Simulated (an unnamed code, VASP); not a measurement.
**One calculation of MoSe2, two programs**

INCAR

```
SYSTEM = MoSe2
ALGO = Normal ; EDIFF = 1E-6
ENCUT = 500 ; GGA = CA
GGA_COMPAT = .FALSE. ; ISIF = 2
ISMEAR = 0 ; ISPIN = 2
LASPH = .TRUE. ; LCHARG = .FALSE.
LMAXMIX = 4 ; LORBIT = 11
LREAL = .FALSE. ; LWAVE = .FALSE.
MAGMOM = 2 -2 0 0 0 0 ; NBANDS = 39
NELM = 200 ; PREC = Accurate
SIGMA = 0.05
```

Contents of KPOINTS:

```
k-points
0
G
  10 10 4
  0 0 0
```

File POSCAR:

```
MoSe2
1.0
    3.2484348285      0.0000000000      0.0000000000
   -1.6242174143      2.8132270840      0.0000000000
    0.0000000000      0.0000000000     12.7396600260
Mo Se
2 4
Direct
    0.3333333333      0.6666666667      0.2500000000
    0.6666666667      0.3333333333      0.7500000000
    0.3333333333      0.6666666667      0.6199016576
    0.6666666667      0.3333333333      0.1199016576
    0.3333333333      0.6666666667      0.8800983424
    0.6666666667      0.3333333333      0.3800983424
```

Input for the unnamed code:

```yaml
crystal:
  lattice:
    - [3.2484348285, 0.0, 0.0]
    - [-1.6242174143, 2.813227084, 0.0]
    - [0.0, 0.0, 12.739660026]
  atoms:
    - { symbol: Mo, position: [0.3333333333, 0.6666666667, 0.25], spin: 2.0 }
    - { symbol: Mo, position: [0.6666666667, 0.3333333333, 0.75], spin: -2.0 }
    - { symbol: Se, position: [0.3333333333, 0.6666666667, 0.6199016576] }
    - { symbol: Se, position: [0.6666666667, 0.3333333333, 0.1199016576] }
    - { symbol: Se, position: [0.3333333333, 0.6666666667, 0.8800983424] }
    - { symbol: Se, position: [0.6666666667, 0.3333333333, 0.3800983424] }
basis:
  ecutwfc: 420
  ecutrho_ratio: 4
kpoints:
  mp_grid: { grid: [10, 10, 4] }
hamiltonian:
  xc: lda
scf:
  occupations: { method: gaussian, width: 0.05 }
  lower_state_search: "off"
output:
  forces: true
  stress: true
  eigenvalues: true
  populations: true
magnetization:
  spin_polarized: true
```

Alike in both runs: task single point; functional LDA; k mesh 10 × 10 × 4; occupations gaussian, width 0.05 eV; collinear spin.

|  | VASP | unnamed code |
| --- | --- | --- |
| version | VASP 6.6.1 | unnamed code |
| potentials or method | VASP PAW LDA potentials, release 64 (Mo_sv, Se) | scalar-relativistic, plane waves, PAW |
| plane-wave cutoff (eV) | 500 | 420 |
| valence electrons in the cell | 52 | 92 |

The unnamed code gave:

- gap on the k mesh at the Fermi level (eV): 0.75
- least direct gap on the mesh (eV): 1.65
- pressure (GPa): 0.0
- traceless stress, the component that is largest in VASP (GPa): 0.00
- rms of the force components (eV/Å): 0.001
- net moment per atom (μB): 0.00

Task: What did VASP give for the same quantities?

Result: gap on the k mesh at the Fermi level (eV): 0.74; least direct gap on the mesh (eV): 1.65; pressure (GPa): 0.6; traceless stress, the component that is largest in VASP (GPa): 0.11; rms of the force components (eV/Å): 0.035; net moment per atom (μB): 0.00.

LDA's correlation is that of Perdew and Zunger in VASP and of Perdew and Wang (1992) in the unnamed code. Atom by atom the forces differ by 0.036 eV/Å (rms over components). VASP's potentials hold 52 valence electrons a cell and the unnamed code's 92, so a difference there can come from the potentials and not from the codes. The unnamed code's warnings: seeded moment not kept.

Cost of the runs:

|  | unnamed code | VASP |
| --- | --- | --- |
| wall time | 21 s | not given |
| run on | 4 threads | 1 core |
| processor | Arm Neoverse V2 | Intel Xeon Platinum 8488C (Sapphire Rapids) |
| launch command | `dft run input.yaml --threads 4 --pin off --max-ram 10240MiB --backend cpu --events-out ev --progress --plain --runs-dir out` | `mpirun -np 1 vasp_std > vasp.out` |

Each time is that of a single run on a shared host, so it is rough. A run may also have computed things that aren't shown. The unnamed code was a development build.
